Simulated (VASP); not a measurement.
# Pb (P6_3/mmc) in VASP: further runs

The runs below take Pb through single point, with PBEsol.

All numbers are computed with VASP 6.6.1; they aren't measurements. Logs are shortened: lines on timing, memory, paths and dates and some standing lists are left out, and cuts for length are marked.

## (1) The cell of the first run

It takes space group P6_3/mmc (No. 194, hexagonal). Conventional cell: a = 3.619 Å, b = 3.619 Å, c = 5.814 Å, α = 90.00°, β = 90.00°, γ = 120.00°. Within 4.7 Å of Pb (site symmetry -6m2) lie 12 Pb at 3.58 to 3.62 Å.

This isn't the form of Pb at room conditions, which is fcc.

## (2) Single point, PBEsol (strain +0.040 along x and y, +0.040 along z)

The input, INCAR:

```
PREC = Accurate
ENCUT = 520
EDIFF = 1E-6
ISMEAR = 0
SIGMA = 0.15
LREAL = False
LASPH = True
NELM = 80
ALGO = Fast
ISIF = 2
LWAVE = False
LCHARG = False
GGA = PS
NBANDS = 21
```

The input, KPOINTS:

```
regular mesh
0
Gamma
  18 18 10
```

The input, POSCAR:

```
Pb
1.0
    3.6192007182      0.0000000000      0.0000000000
   -1.8096003591      3.1343197634      0.0000000000
    0.0000000000      0.0000000000      5.8136000000
Pb
2
Direct
    0.3333333333      0.6666666667      0.2500000000
    0.6666666667      0.3333333333      0.7500000000
```

Potentials or basis: VASP PAW PBE potentials, release 64 (Pb_d).

The run is started by

```console
> cat potpaw_PBE.64/Pb_d/POTCAR > POTCAR
> mpirun -np 1 vasp_std > vasp.out
```

OUTCAR:

```text
PREC = Accurate
   ENCUT = 520
   EDIFF = 1E-6
   ISMEAR = 0
   LREAL = False
   LASPH = True
   NELM = 80
   ISIF = 2
   GGA = PS

 ion  position               nearest neighbor table
   1  0.333  0.667  0.250-   2 3.58   2 3.58   2 3.58   2 3.58   2 3.58   2 3.58
   2  0.667  0.333  0.750-   1 3.58   1 3.58   1 3.58   1 3.58   1 3.58   1 3.58

  LATTYP: Found a hexagonal cell.
 ALAT       =     3.6192007182
 C/A-ratio  =     1.6063215203

  Lattice vectors:

 A1 = (   3.6192007182,   0.0000000000,   0.0000000000)
 A2 = (  -1.8096003591,   3.1343197634,   0.0000000000)
 A3 = (   0.0000000000,   0.0000000000,   5.8136000000)

Analysis of symmetry for initial positions (statically):
=====================================================================
 Subroutine PRICEL returns:
 Original cell was already a primitive cell.

 Routine SETGRP: Setting up the symmetry group for a
 hexagonal supercell.

 Subroutine GETGRP returns: Found 24 space group operations
 (whereof 12 operations were pure point group operations)
 out of a pool of 24 trial point group operations.

The static configuration has the point symmetry D_3d.
 The point group associated with its full space group is D_6h.

Analysis of symmetry for dynamics (positions and initial velocities):
=====================================================================
 Subroutine PRICEL returns:
 Original cell was already a primitive cell.

 Routine SETGRP: Setting up the symmetry group for a
 hexagonal supercell.

 Subroutine GETGRP returns: Found 24 space group operations
 (whereof 12 operations were pure point group operations)
 out of a pool of 24 trial point group operations.

The dynamic configuration has the point symmetry D_3d.
 The point group associated with its full space group is D_6h.

 Subroutine INISYM returns: Found 24 space group operations
 (whereof 12 operations are pure point group operations),
 and found     1 'primitive' translations

----------------------------------------------------------------------------------------

                                     Primitive cell

  volume of cell :      65.9479

  direct lattice vectors                    reciprocal lattice vectors
     3.619200718  0.000000000  0.000000000     0.276304101  0.159524247  0.000000000
    -1.809600359  3.134319763  0.000000000     0.000000000  0.319048494  0.000000000
     0.000000000  0.000000000  5.813600000     0.000000000  0.000000000  0.172010458

  length of vectors
     3.619200718  3.619200718  5.813600000     0.319048494  0.319048494  0.172010458

[... 79 lines left out ...]
   NELM   =     80;   NELMIN=  2; NELMDL= -5     # of ELM steps
   EDIFF  = 0.1E-05   stopping-criterion for ELM
   LREAL  =      F    real-space projection
   EDIFFG = 0.1E-04   stopping-criterion for IOM
   NSW    =      0    number of steps for IOM
   IBRION =     -1    ionic relax: 0-MD 1-quasi-New 2-CG
   NFREE  =      0    steps in history (QN), initial steepest desc. (CG)
   ISIF   =      2    stress and relaxation
   ISYM   =      2    0-nonsym 1-usesym 2-fastsym
   POTIM  = 0.5000    time-step for ionic-motion
   TEBEG  =    0.0;   TEEND  =   0.0 temperature during run
   PSTRESS=    0.0 pullay stress
   NELECT =      28.0000    total number of electrons
   NUPDOWN=      -1.0000    fix difference up-down
   EMIN   =  10.00;   EMAX   =-10.00  energy-range for DOS
   EFERMI =   0.00;   METHOD = LEGACY
   ISMEAR =     0;   SIGMA  =   0.15  broadening in eV -4-tet -1-fermi 0-gaus
   EFERMI_NEDOS =   21; number of points for ismear=-14 and -15
   IALGO  =     68    algorithm
   IMIX   =      4    mixing-type and parameters
     AMIX     =   0.40;   BMIX     =  1.00
     AMIX_MAG =   1.60;   BMIX_MAG =  1.00
  volume/ion in A,a.u.               =      32.97       222.52
  Fermi-wavevector in a.u.,A,eV,Ry     =   1.230440  2.325195 20.598986  1.513983
  Thomas-Fermi vector in A             =   2.365289
   LORBIT       =      0    0 simple, 1 ext, 2 COOP (PROOUT), +10 PAW based schemes
   GGA     = PS    functional components
   LHFCALC =     F    Hartree Fock is set to
   AEXX    =    0.0000 exact exchange contribution
   IVDW    =     0    specifies the selected vdW correction
   LEPSILON=     F    determine dielectric tensor
   LRPA    =     F    only Hartree local field effects (RPA)
 non-spin polarized calculation
 RMM-DIIS sequential band-by-band and
 Gauss-broadening in eV      SIGMA  =   0.15
  energy-cutoff  :      520.00
  volume of cell :       65.95
 maximum number of plane-waves:      1798
 NGX is ok and might be reduce to    28

 number of electron      28.0000003 magnetization

 Free energy of the ion-electron system (eV)
  ---------------------------------------------------
  ext. energy  EPLUGINS =         0.00000000
  ---------------------------------------------------
  free energy    TOTEN  =        -7.89780746 eV

  energy without entropy =       -7.88374665  energy(sigma->0) =       -7.89077705

 E-fermi :   6.1384     XC(G=0):  -9.9463

 val. band max:        6.1320834555   @ k =   0.4444   0.1111   0.1000
 cond. band min:       6.1386679149   @ k =   0.3889   0.0000   0.2000
 fundamental gap:      0.0065844594
 Fermi energy:         6.1383746368

 k-point     1 :       0.0000    0.0000    0.0000
  band No.  band energies     occupation
      1     -10.7532      2.00000
      2     -10.7316      2.00000
      3     -10.7260      2.00000
      4     -10.7260      2.00000
      5     -10.7095      2.00000
      6     -10.7095      2.00000
[... 565 lines left out ...]
     20      13.4566      0.00000
     21      17.1524      0.00000

 [... further k-points ...]

------------------------ aborting loop because EDIFF is reached ----------------------------------------

  FORCE on cell =-STRESS in cart. coord.  units (eV):
  Direction    XX          YY          ZZ          XY          YZ          ZX
  --------------------------------------------------------------------------------------
  -------------------------------------------------------------------------------------
  Total       -1.6935471     -1.6935471     -1.2100591      0.0000000      0.0000000      0.0000000
  in kB      -41.1440227    -41.1440227    -29.3978829      0.0000000      0.0000000      0.0000000
  external PRESSURE =     -37.2286428 kB  Pullay stress =       0.0000000 kB

 VOLUME and BASIS-vectors are now :
 -----------------------------------------------------------------------------
  energy-cutoff  :      520.00
  volume of cell :       65.95
      direct lattice vectors                 reciprocal lattice vectors
     3.619200718  0.000000000  0.000000000     0.276304101  0.159524247  0.000000000
    -1.809600359  3.134319763  0.000000000     0.000000000  0.319048494  0.000000000
     0.000000000  0.000000000  5.813600000     0.000000000  0.000000000  0.172010458

 POSITION                                       TOTAL-FORCE (eV/Angst)
 -----------------------------------------------------------------------------------
     -0.00000      2.08955      1.45340         0.000000      0.000000      0.000000
      1.80960      1.04477      4.36020        -0.000000     -0.000000      0.000000
 -----------------------------------------------------------------------------------
    total drift:                               -0.000000      0.000000      0.000000

  FREE ENERGIE OF THE ION-ELECTRON SYSTEM (eV)
  ---------------------------------------------------
  free  energy   TOTEN  =        -7.8978074584 eV

  energy  without entropy=       -7.8837466460  energy(sigma->0) =       -7.89077705
```

stdout:

```text
POSCAR found type information on POSCAR Pb
 POSCAR found :  1 types and       2 ions
 scaLAPACK will be used
 -----------------------------------------------------------------------------
|                                                                             |
|                                                                             |
|     You enforced a specific xc type in the INCAR file but a different       |
|     I HOPE YOU KNOW WHAT YOU ARE DOING!                                     |
|                                                                             |
 -----------------------------------------------------------------------------

 LDA part: xc-table for (Slater+PW92), standard interpolation
 POSCAR, INCAR and KPOINTS ok, starting setup
 FFT: planning ... GRIDC
 FFT: planning ... GRID_SOFT
 FFT: planning ... GRID
 WAVECAR not read
 entering main loop
```

Wall time 4.6 min (1 thread of Intel Xeon Platinum 8375C at 2.90GHz (Ice Lake), shared host); peak memory 0.36 GiB.

What came out:

- Free energy: -7.8978 eV
- Pressure: -3.7 GPa
- Band gap on the k mesh: zero (bands 14 and 15 overlap by 6.95 eV)

Caveat: the cell differs from its parent crystal (strain +0.040 along x and y, +0.040 along z); the cell stands under tension; the PAW data sets were made with another functional, which shifts forces and pressure a little; spin-orbit coupling is left out, which moves the levels of the heavy elements.

## (3) Single point, PBEsol (strain +0.080 along x and y, +0.000 along z)

The input, INCAR:

```
ALGO = Fast
EDIFF = 1E-6
ENCUT = 520
GGA = PS
ISIF = 2
ISMEAR = 0
LASPH = True
LCHARG = True
LELF = True
LREAL = False
LVHAR = True
LWAVE = False
NBANDS = 21
NELM = 80
PREC = Accurate
SIGMA = 0.15
```

The input, KPOINTS:

```
k-points
0
Gamma
  18 18 10
```

The input, POSCAR:

```
Pb
1.0
    3.7584007458      0.0000000000      0.0000000000
   -1.8792003729      3.2548705235      0.0000000000
    0.0000000000      0.0000000000      5.5900000000
Pb
2
Direct
    0.3333333333      0.6666666667      0.2500000000
    0.6666666667      0.3333333333      0.7500000000
```

Potentials or basis: VASP PAW PBE potentials, release 64 (Pb_d).

The run is started by

```console
> cat potpaw_PBE.64/Pb_d/POTCAR > POTCAR
> mpirun -np 1 vasp_std > vasp.out
```

Wall time 3.6 min (1 thread of Intel Xeon Platinum 8375C at 2.90GHz (Ice Lake), shared host); peak memory 0.36 GiB.

It converged, with:

| Item | Value |
| --- | --- |
| Free energy | -7.7973 eV |
| Pressure | -4.3 GPa |
| Band gap on the k mesh | zero (bands 14 and 15 overlap by 6.26 eV) |

Stress tensor (GPa, compression positive):
```
-5.02  0.00  0.00
 0.00 -5.02  0.00
 0.00  0.00 -2.90
```

Levels at points of the mesh, in eV from the Fermi level:
```
           k point  band 10  band 11  band 12  band 13  band 14  band 15  band 16  band 17  band 18  band 19
(0.00, 0.00, 0.00)   -16.71   -11.01    -7.33    -3.41     4.03     4.03     5.85     5.85     7.05     7.67
(0.50, 0.00, 0.00)   -16.68    -8.40    -7.21    -2.38    -0.71    -0.36     1.29     1.76     5.04     5.32
(0.00, 0.00, 0.50)   -16.76    -9.79    -9.79     1.48     1.48     4.92     4.92     4.92     4.92     8.13
(0.50, 0.00, 0.50)   -16.71    -7.65    -7.65    -3.19    -3.19     2.70     2.70     3.53     3.53     6.66
```

Caveat: the cell differs from its parent crystal (strain +0.080 along x and y, +0.000 along z); the cell stands under tension; the PAW data sets were made with another functional, which shifts forces and pressure a little; spin-orbit coupling is left out, which moves the levels of the heavy elements.

## (4) Single point, PBEsol (strain +0.040 along x and y, +0.080 along z)

The input, INCAR:

```
ALGO = Fast
EDIFF = 1E-7
ENCUT = 520
GGA = PS
ISIF = 2
ISMEAR = 0
LASPH = True
LCHARG = False
LREAL = False
LWAVE = False
NBANDS = 21
NELM = 60
PREC = Accurate
SIGMA = 0.15
```

KPOINTS is that of step 3.

The input, POSCAR:

```
Pb
1.0
    3.6192007182      0.0000000000      0.0000000000
   -1.8096003591      3.1343197634      0.0000000000
    0.0000000000      0.0000000000      6.0372000000
Pb
2
Direct
    0.3333333333      0.6666666667      0.2500000000
    0.6666666667      0.3333333333      0.7500000000
```

The run is started by

```console
> cat potpaw_PBE.64/Pb_d/POTCAR > POTCAR
> mpirun -np 1 vasp_std > vasp.out
```

Wall time 5.5 min (1 thread of Intel Xeon Platinum 8375C at 2.90GHz (Ice Lake), shared host); peak memory 0.37 GiB.

It converged, with:

```yaml
Free_energy: -7.8377 eV
Pressure: -4.7 GPa
Band_gap_on_the_k_mesh: zero (bands 14 and 15 overlap by 6.90 eV)
```

Levels at points of the mesh, in eV from the Fermi level:
| k point | band 12 | band 13 | band 14 | band 15 | band 16 | band 17 |
| --- | --- | --- | --- | --- | --- | --- |
| (0.00, 0.00, 0.00) | -8.15 | -3.64 | 5.16 | 5.16 | 6.30 | 6.61 |
| (0.50, 0.00, 0.00) | -7.07 | -2.73 | -1.42 | -0.31 | 1.68 | 2.09 |
| (0.00, 0.00, 0.50) | -9.97 | 0.40 | 0.40 | 5.85 | 5.85 | 5.85 |
| (0.50, 0.00, 0.50) | -7.48 | -3.16 | -3.16 | 3.02 | 3.02 | 3.22 |

Caveat: the cell differs from its parent crystal (strain +0.040 along x and y, +0.080 along z); the cell stands under tension; the PAW data sets were made with another functional, which shifts forces and pressure a little; spin-orbit coupling is left out, which moves the levels of the heavy elements.

(Part 1 of 2 ends here.)
